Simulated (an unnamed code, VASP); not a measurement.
One calculation of V3Si2, two programs

```
CELL_PARAMETERS angstrom
3.76523 0.00000 0.00000
-1.88262 3.26079 0.00000
0.00000 0.00000 6.07390
ATOMIC_POSITIONS crystal
V 0.00000 0.00000 0.00000
V 0.33333 0.66667 0.62499
V 0.66667 0.33333 0.37501
Si 0.33333 0.66667 0.20309
Si 0.66667 0.33333 0.79691
```

Alike in both runs: functional PBE; k mesh 12 × 12 × 6; occupations gaussian, width 0.1 eV; no spin polarisation.

The unnamed code relaxed the structure, and its values are those at the end. VASP's run is a single point on that final structure, the one shown.

|  | VASP | unnamed code |
| --- | --- | --- |
| version | VASP 6.6.1 | unnamed code |
| potentials or method | VASP PAW PBE potentials, release 64 (V_sv, Si) | scalar-relativistic, plane waves, PAW |
| plane-wave cutoff (eV) | 520 | 420 |
| valence electrons in the cell | 47 | 47 |

|  | VASP | unnamed code | unnamed code less VASP |
| --- | --- | --- | --- |
| gap on the k mesh at the Fermi level (eV) | none | none | - |
| pressure (GPa) | 0.1 | 0.0 | -0.11 |
| rms of the force components (eV/Å) | 0.004 | 0.001 | -0.0025 |

A gap of «none» marks a metal or a gap that the smearing closes.

Run times:

- unnamed code: 61 s of wall time on 1 thread of an Arm Neoverse V1, started by `dft run input.yaml --threads 1 --pin off --max-ram 2560MiB --backend cpu --events-out ev --progress --plain --runs-dir out`.

Each run was timed once on a host shared with other jobs, which can slow it. The unnamed code's time covers its whole relaxation, of 4 steps. The unnamed code was a development build. These times show the scale of the cost.
